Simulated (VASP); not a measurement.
# HfB2 (P6/mmm) in VASP: further runs, part 3 of 3

VASP 6.6.1.

### 5 Electric field gradients, PBEsol (equal xx and yy strain of -1 %)

File INCAR:

```
PREC = Accurate ; ENCUT = 420
EDIFF = 1E-8 ; ISMEAR = -1
SIGMA = 0.05 ; LREAL = False
LASPH = True ; NELM = 120
ALGO = Normal ; ISIF = 2
LWAVE = False ; LCHARG = False
GGA = PS ; LEFG = True
NBANDS = 15 ; GGA_COMPAT = False
```

File KPOINTS:

```
Automatic mesh
0
Gamma
  13 13 11
```

File POSCAR:

```
HfB2
1.0
    3.1086000995      0.0000000000      0.0000000000
   -1.5543000498      2.6921266564      0.0000000000
    0.0000000000      0.0000000000      3.4800000000
Hf B
1 2
Direct
    0.0000000000      0.0000000000      0.0000000000
    0.3333333333      0.6666666667      0.5000000000
    0.6666666667      0.3333333333      0.5000000000
```

Potentials or basis: VASP PAW PBE potentials, release 64 (Hf_pv, B).

The run is started by

```bash
$ cat potpaw_PBE.64/Hf_pv/POTCAR potpaw_PBE.64/B/POTCAR > POTCAR
$ mpirun -np 1 vasp_std > vasp.out
```

OUTCAR:

```text
PREC = Accurate
   ENCUT = 420
   EDIFF = 1E-8
   ISMEAR = -1
   LREAL = False
   LASPH = True
   NELM = 120
   ISIF = 2
   GGA = PS

 ion  position               nearest neighbor table
   1  0.000  0.000  0.000-   2 2.50   3 2.50   2 2.50   3 2.50   3 2.50   3 2.50   2 2.50   2 2.50
                             3 2.50   3 2.50   2 2.50   2 2.50
   2  0.333  0.667  0.500-   3 1.79   3 1.79   3 1.79   1 2.50   1 2.50   1 2.50   1 2.50   1 2.50
                             1 2.50
   3  0.667  0.333  0.500-   2 1.79   2 1.79   2 1.79   1 2.50   1 2.50   1 2.50   1 2.50   1 2.50
                             1 2.50

  LATTYP: Found a hexagonal cell.
 ALAT       =     3.1086000995
 C/A-ratio  =     1.1194749690

  Lattice vectors:

 A1 = (   3.1086000995,   0.0000000000,   0.0000000000)
 A2 = (  -1.5543000498,   2.6921266564,   0.0000000000)
 A3 = (   0.0000000000,   0.0000000000,   3.4800000000)

Analysis of symmetry for initial positions (statically):
=====================================================================
 Subroutine PRICEL returns:
 Original cell was already a primitive cell.

 Routine SETGRP: Setting up the symmetry group for a
 hexagonal supercell.

 Subroutine GETGRP returns: Found 24 space group operations
 (whereof 24 operations were pure point group operations)
 out of a pool of 24 trial point group operations.

The static configuration has the point symmetry D_6h.

Analysis of symmetry for dynamics (positions and initial velocities):
=====================================================================
 Subroutine PRICEL returns:
 Original cell was already a primitive cell.

[... 593 lines left out ...]
     14      14.9694      0.00000
     15      15.2625      0.00000

 [... further k-points ...]

------------------------ aborting loop because EDIFF is reached ----------------------------------------

  FORCE on cell =-STRESS in cart. coord.  units (eV):
  Direction    XX          YY          ZZ          XY          YZ          ZX
  --------------------------------------------------------------------------------------
  -------------------------------------------------------------------------------------
  Total        0.5010165      0.5010165     -0.4985471     -0.0000000      0.0000000      0.0000000
  in kB       27.5627814     27.5627814    -27.4269269     -0.0000000      0.0000000      0.0000000
  external PRESSURE =       9.2328786 kB  Pullay stress =       0.0000000 kB

 VOLUME and BASIS-vectors are now :
 -----------------------------------------------------------------------------
  energy-cutoff  :      420.00
  volume of cell :       29.12
      direct lattice vectors                 reciprocal lattice vectors
     3.108600099  0.000000000  0.000000000     0.321688209  0.185726774  0.000000000
    -1.554300050  2.692126656  0.000000000     0.000000000  0.371453549  0.000000000
     0.000000000  0.000000000  3.480000000     0.000000000  0.000000000  0.287356322

 POSITION                                       TOTAL-FORCE (eV/Angst)
 -----------------------------------------------------------------------------------
      0.00000      0.00000      0.00000         0.000000      0.000000     -0.000000
     -0.00000      1.79475      1.74000        -0.000000     -0.000000      0.000000
      1.55430      0.89738      1.74000         0.000000      0.000000     -0.000000
 -----------------------------------------------------------------------------------
    total drift:                               -0.000000      0.000000      0.000000

  FREE ENERGIE OF THE ION-ELECTRON SYSTEM (eV)
  ---------------------------------------------------
  free  energy   TOTEN  =       -27.8606244374 eV

  energy  without entropy=      -27.8590655844  energy(sigma->0) =      -27.85984501

 Electric field gradients (V/A^2)
---------------------------------------------------------------------
 ion       V_xx      V_yy      V_zz      V_xy      V_xz      V_yz
---------------------------------------------------------------------
   1     -41.853   -41.853    83.706    -0.000    -0.000    -0.000
   2      -1.130    -1.130     2.259    -0.000     0.000    -0.000
   3      -1.130    -1.130     2.259    -0.000     0.000     0.000
---------------------------------------------------------------------

 Electric field gradients after diagonalization (V/A^2)
 (convention: |V_zz| > |V_xx| > |V_yy|)
----------------------------------------------------------------------
 ion       V_xx      V_yy      V_zz     asymmetry (V_yy - V_xx)/ V_zz
----------------------------------------------------------------------
   1     -41.853   -41.853    83.706       0.000
   2      -1.130    -1.130     2.259       0.000
   3      -1.130    -1.130     2.259       0.000
----------------------------------------------------------------------

           NMR quadrupolar parameters

 Cq : quadrupolar parameter    Cq=e*Q*V_zz/h
 eta: asymmetry parameters     (V_yy - V_xx)/ V_zz
 Q  : nuclear electric quadrupole moment in mb (millibarn)
----------------------------------------------------------------------
 ion       Cq(MHz)       eta       Q (mb)
----------------------------------------------------------------------
   1       0.202       0.000       1.000
   2       0.005       0.000       1.000
   3       0.005       0.000       1.000
----------------------------------------------------------------------
```

OSZICAR:

```text
N       E                     dE             d eps       ncg     rms          rms(c)
DAV:   1     0.201203858806E+02    0.20120E+02   -0.70177E+03  3780   0.859E+02
DAV:   2    -0.288613218013E+02   -0.48982E+02   -0.46217E+02  5013   0.197E+02
DAV:   3    -0.301314403259E+02   -0.12701E+01   -0.12670E+01  4942   0.237E+01
DAV:   4    -0.301362364321E+02   -0.47961E-02   -0.47955E-02  4452   0.183E+00
DAV:   5    -0.301362625480E+02   -0.26116E-04   -0.26114E-04  4956   0.120E-01    0.547E+01
DAV:   6    -0.279800737399E+02    0.21562E+01   -0.25613E+00  4550   0.117E+01    0.399E+01
DAV:   7    -0.279327970420E+02    0.47277E-01   -0.93081E-01  4851   0.705E+00    0.111E+01
DAV:   8    -0.278651762501E+02    0.67621E-01   -0.24453E-01  4403   0.376E+00    0.159E+00
DAV:   9    -0.278609210029E+02    0.42552E-02   -0.20730E-02  4368   0.115E+00    0.454E-01
DAV:  10    -0.278606186346E+02    0.30237E-03   -0.93158E-04  4809   0.259E-01    0.231E-01
DAV:  11    -0.278606264198E+02   -0.77852E-05   -0.65417E-05  4557   0.598E-02    0.822E-02
DAV:  12    -0.278606243457E+02    0.20741E-05   -0.34266E-06  4634   0.136E-02    0.846E-03
DAV:  13    -0.278606244115E+02   -0.65744E-07   -0.20320E-07  4697   0.355E-03    0.202E-03
DAV:  14    -0.278606244265E+02   -0.14990E-07   -0.28688E-08  4585   0.137E-03    0.905E-04
DAV:  15    -0.278606244392E+02   -0.12713E-07   -0.26267E-09  2212   0.415E-04    0.813E-04
DAV:  16    -0.278606244374E+02    0.17415E-08   -0.20593E-10  2107   0.123E-04
   1 F= -.27860624E+02 E0= -.27859845E+02  d E =-.155885E-02
```

stdout:

```text
POSCAR found type information on POSCAR HfB
 POSCAR found :  2 types and       3 ions
 scaLAPACK will be used
 -----------------------------------------------------------------------------
|                                                                             |
|                                                                             |
|     You enforced a specific xc type in the INCAR file but a different       |
|     I HOPE YOU KNOW WHAT YOU ARE DOING!                                     |
|                                                                             |
 -----------------------------------------------------------------------------

 LDA part: xc-table for (Slater+PW92), standard interpolation
 POSCAR, INCAR and KPOINTS ok, starting setup
 FFT: planning ... GRIDC
 FFT: planning ... GRID_SOFT
 FFT: planning ... GRID
 WAVECAR not read
 entering main loop
ion   1

ion   2

ion   3
```

It took 30 s on 1 thread of Intel Xeon 8481C, shared host; peak memory 0.17 GiB.

Results:

* Free energy: -27.8606 eV
* Pressure: 0.9 GPa
* Band gap on the k mesh: zero (bands 8 and 9 overlap by 1.13 eV)
* Largest electric field gradient by atom: Hf +83.7; B +2.3 V/Å²

Levels at points of the mesh, in eV from the Fermi level:
```tsv
k point	band 6	band 7	band 8	band 9	band 10	band 11
(0.00, 0.00, 0.00)	-2.91	-2.91	-2.88	4.05	4.05	4.63
```

Electric field gradients, principal values (V/Å²):
| atom | least | middle | greatest (by size) |
| --- | --- | --- | --- |
| 1 Hf | -41.853 | -41.853 | 83.706 |
| 2 B | -1.130 | -1.130 | 2.259 |
| 3 B | -1.130 | -1.130 | 2.259 |

Caveat: the cell differs from its parent crystal (equal xx and yy strain of -1 %); the stress differs along the axes, from -3 to 3 GPa; without QUAD_EFG the Cq values of the log hold for a quadrupole moment of 1 mb, not for the nuclei; the PAW data sets were made with another functional, which shifts forces and pressure a little; spin-orbit coupling is left out, which moves the levels of the heavy elements.

### 6 Electric field gradients, PBEsol (equal xx and yy strain of -3 %)

File INCAR:

```
SYSTEM = HfB2
PREC = Accurate
ENCUT = 420
EDIFF = 1E-8
ISMEAR = -1
SIGMA = 0.05
LREAL = .FALSE.
LASPH = .TRUE.
NELM = 120
ALGO = Normal
ISIF = 2
LWAVE = .FALSE.
LCHARG = .FALSE.
GGA = PS
LEFG = .TRUE.
NBANDS = 15
GGA_COMPAT = .FALSE.
```

File KPOINTS:

```
Automatic mesh
0
G
  13 13 11
  0 0 0
```

File POSCAR:

```
HfB2
1.0
    3.0458000975      0.0000000000      0.0000000000
   -1.5229000488      2.6377402592      0.0000000000
    0.0000000000      0.0000000000      3.4800000000
Hf B
1 2
Direct
    0.0000000000      0.0000000000      0.0000000000
    0.3333333333      0.6666666667      0.5000000000
    0.6666666667      0.3333333333      0.5000000000
```

Potentials or basis: VASP PAW PBE potentials, release 64 (Hf_pv, B).

The run is started by

```bash
$ cat potpaw_PBE.64/Hf_pv/POTCAR potpaw_PBE.64/B/POTCAR > POTCAR
$ mpirun -np 1 vasp_std > vasp.out
```

OUTCAR:

```text
SYSTEM = HfB2
   PREC = Accurate
   ENCUT = 420
   EDIFF = 1E-8
   ISMEAR = -1
   LREAL = .FALSE.
   LASPH = .TRUE.
   NELM = 120
   ISIF = 2
   GGA = PS

 ion  position               nearest neighbor table
   1  0.000  0.000  0.000-   2 2.47   3 2.47   2 2.47   3 2.47   2 2.47   2 2.47   3 2.47   3 2.47
                             3 2.47   3 2.47   2 2.47   2 2.47
   2  0.333  0.667  0.500-   3 1.76   3 1.76   3 1.76   1 2.47   1 2.47   1 2.47   1 2.47   1 2.47
                             1 2.47
   3  0.667  0.333  0.500-   2 1.76   2 1.76   2 1.76   1 2.47   1 2.47   1 2.47   1 2.47   1 2.47
                             1 2.47

  LATTYP: Found a hexagonal cell.
[... 660 lines left out ...]
 ion       V_xx      V_yy      V_zz      V_xy      V_xz      V_yz
---------------------------------------------------------------------
   1     -44.482   -44.482    88.964     0.001    -0.000    -0.000
   2      -1.715    -1.715     3.431    -0.000     0.000     0.000
   3      -1.715    -1.715     3.431    -0.000     0.000     0.000
---------------------------------------------------------------------

 Electric field gradients after diagonalization (V/A^2)
 (convention: |V_zz| > |V_xx| > |V_yy|)
----------------------------------------------------------------------
 ion       V_xx      V_yy      V_zz     asymmetry (V_yy - V_xx)/ V_zz
----------------------------------------------------------------------
   1     -44.483   -44.481    88.964       0.000
   2      -1.715    -1.715     3.431       0.000
   3      -1.715    -1.715     3.431       0.000
----------------------------------------------------------------------

           NMR quadrupolar parameters

 Cq : quadrupolar parameter    Cq=e*Q*V_zz/h
 eta: asymmetry parameters     (V_yy - V_xx)/ V_zz
 Q  : nuclear electric quadrupole moment in mb (millibarn)
----------------------------------------------------------------------
 ion       Cq(MHz)       eta       Q (mb)
----------------------------------------------------------------------
   1       0.215       0.000       1.000
   2       0.008       0.000       1.000
   3       0.008       0.000       1.000
----------------------------------------------------------------------
```

stdout:

```text
POSCAR found type information on POSCAR HfB
 POSCAR found :  2 types and       3 ions
 scaLAPACK will be used
 -----------------------------------------------------------------------------
|                                                                             |
|                                                                             |
|     You enforced a specific xc type in the INCAR file but a different       |
|     I HOPE YOU KNOW WHAT YOU ARE DOING!                                     |
|                                                                             |
 -----------------------------------------------------------------------------

 LDA part: xc-table for (Slater+PW92), standard interpolation
 POSCAR, INCAR and KPOINTS ok, starting setup
 FFT: planning ... GRIDC
 FFT: planning ... GRID_SOFT
 FFT: planning ... GRID
 WAVECAR not read
 entering main loop
ion   1

ion   2

ion   3
```

Run time: 33 s. Hardware: 1 thread of Intel Xeon 8481C, shared host; peak memory 0.16 GiB.

What came out:

- Free energy: -27.7850 eV
- Pressure: 13.3 GPa
- Band gap on the k mesh: zero (bands 8 and 9 overlap by 1.42 eV)
- Largest electric field gradient by atom: Hf +89.0; B +3.4 V/Å²

Stress tensor (GPa, compression positive):
```
18.38  0.00  0.00
 0.00 18.38  0.00
 0.00  0.00  3.05
```

Electric field gradients, principal values (V/Å²):
```tsv
atom	least	middle	greatest (by size)
1 Hf	-44.481	-44.483	88.964
2 B	-1.715	-1.715	3.431
3 B	-1.715	-1.715	3.431
```

Caveat: the cell differs from its parent crystal (equal xx and yy strain of -3 %); the stress differs along the axes, from 3 to 18 GPa; without QUAD_EFG the Cq values of the log hold for a quadrupole moment of 1 mb, not for the nuclei; the PAW data sets were made with another functional, which shifts forces and pressure a little; spin-orbit coupling is left out, which moves the levels of the heavy elements.

### 7 The runs side by side

| cell | gap on the mesh (eV) | pressure (GPa) |
| --- | --- | --- |
| a = 3.203, b = 3.203, c = 3.480 Å, angles 90.0, 90.0, 120.0°, 3 atoms | none | -13.9 |
| a = 3.140, b = 3.140, c = 3.515 Å, angles 90.0, 90.0, 120.0°, 3 atoms | none | -6.7 |
| a = 3.140, b = 3.140, c = 3.445 Å, angles 90.0, 90.0, 120.0°, 3 atoms | none | -2.1 |
| a = 3.109, b = 3.109, c = 3.480 Å, angles 90.0, 90.0, 120.0°, 3 atoms | none | 0.9 |
| a = 3.046, b = 3.046, c = 3.480 Å, angles 90.0, 90.0, 120.0°, 3 atoms | none | 13.3 |

Alike in all rows: task electric field gradients; level PBEsol; potentials or basis VASP PAW PBE potentials, release 64 (Hf_pv, B); no spin polarisation; k mesh 13 × 13 × 11; cutoff (eV) 420; smearing fermi-dirac 0.05 eV.

Caveats: the PAW data sets were made with another functional, which shifts forces and pressure a little; spin-orbit coupling is left out, which moves the levels of the heavy elements; the stress differs along the axes, from -16 to -10 GPa (at least some runs); the cell stands under tension (at least some runs); the stress differs along the axes, from -3 to 3 GPa (at least some runs); the stress differs along the axes, from 3 to 18 GPa (at least some runs).

Absolute energies hang on the potentials; compare differences alone.
